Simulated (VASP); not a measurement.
# Si: single point with PBEsol

Si:

```
Si
1.0
     0.00000    2.71673    2.71673
     2.71673    0.00000    2.71673
     2.71673    2.71673    0.00000
Si
2
Direct
  0.00000 0.00000 0.00000
  0.25000 0.25000 0.25000
```

```json
{"Program": "VASP 6.6.1", "Task": "single point", "Functional": "PBEsol", "Potentials or basis": "VASP PAW PBE potentials, release 64 (Si)", "Cutoff": "500 eV", "k mesh": "12 × 12 × 12", "Occupations": "gaussian, width 0.02 eV", "Spin": "no spin polarisation"}
```

- Pressure: 0.1 GPa
- Band gap on the k mesh: 0.46 eV (least direct gap 2.52 eV)

Levels at points of the mesh, in eV from the valence-band top:
```
           k point  band 1  band 2  band 3  band 4  band 5  band 6  band 7  band 8
(0.00, 0.00, 0.00)  -11.98    0.00    0.00    0.00    2.52    2.52    2.52    3.31
(0.50, 0.00, 0.00)   -9.63   -7.01   -1.20   -1.20    1.46    3.27    3.27    7.51
(0.50, 0.50, 0.00)   -7.82   -7.82   -2.87   -2.87    0.59    0.59   10.05   10.05
```

It took 24 s on 1 thread of AMD EPYC 7R43 64-Core Processor (Zen 3), with other jobs on the host, peak memory 0.12 GiB.

Caveat: the PAW data sets were made with another functional, which shifts forces and pressure a little. A k mesh can miss the band edges.
